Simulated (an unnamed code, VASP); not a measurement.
# MgZn5O6 in VASP and in the unnamed code

```
CELL_PARAMETERS angstrom
2.15952 -6.47923 0.00000
2.15952 6.47923 0.00000
0.00000 0.00000 4.31756
ATOMIC_POSITIONS crystal
Mg 0.00000 0.00000 0.00000
Zn 0.66763 0.33237 0.00000
Zn 0.33237 0.66763 0.00000
Zn 0.16645 0.83355 0.50000
Zn 0.50000 0.50000 0.50000
Zn 0.83355 0.16645 0.50000
O 0.00000 0.00000 0.50000
O 0.33260 0.66740 0.50000
O 0.66740 0.33260 0.50000
O 0.50000 0.50000 0.00000
O 0.83526 0.16474 0.00000
O 0.16474 0.83526 0.00000
```

Alike in both runs: functional PBE; k mesh 4 × 4 × 4; occupations gaussian, width 0.1 eV; no spin polarisation.

The unnamed code relaxed the structure, and its values are those at the end. VASP's run is a single point on that final structure, the one shown.

|  | VASP | unnamed code |
| --- | --- | --- |
| version | VASP 6.6.1 | unnamed code |
| potentials or method | VASP PAW PBE potentials, release 64 (Mg, Zn, O) | scalar-relativistic, plane waves, PAW |
| plane-wave cutoff (eV) | 520 | 420 |
| valence electrons in the cell | 98 | 106 |

The unnamed code gave:

| Item | Value |
| --- | --- |
| gap on the k mesh at the Fermi level (eV) | 0.99 |
| least direct gap on the mesh (eV) | 2.21 |
| pressure (GPa) | 0.0 |
| rms of the force components (eV/Å) | 0.000 |

**Question.** Which values does VASP return?

**Answer.** gap on the k mesh at the Fermi level (eV): 0.96; least direct gap on the mesh (eV): 2.18; pressure (GPa): 0.7; rms of the force components (eV/Å): 0.010.

The functional is the same, so the differences come from potentials, cutoffs and numerics. VASP's potentials hold 98 valence electrons a cell and the unnamed code's 106, so a difference there can come from the potentials and not from the codes.

Cost of the runs:

- unnamed code: 267 s of wall time on 1 thread of an Intel Xeon at 2.5 GHz (Skylake/Cascade Lake), started by `dft run input.yaml --threads 1 --pin off --max-ram 2560MiB --backend cpu --events-out ev --progress --plain --runs-dir out`.

Each time is that of a single run on a shared host, so it is rough. The unnamed code's time covers its whole relaxation, of 8 steps. The unnamed code was a development build.
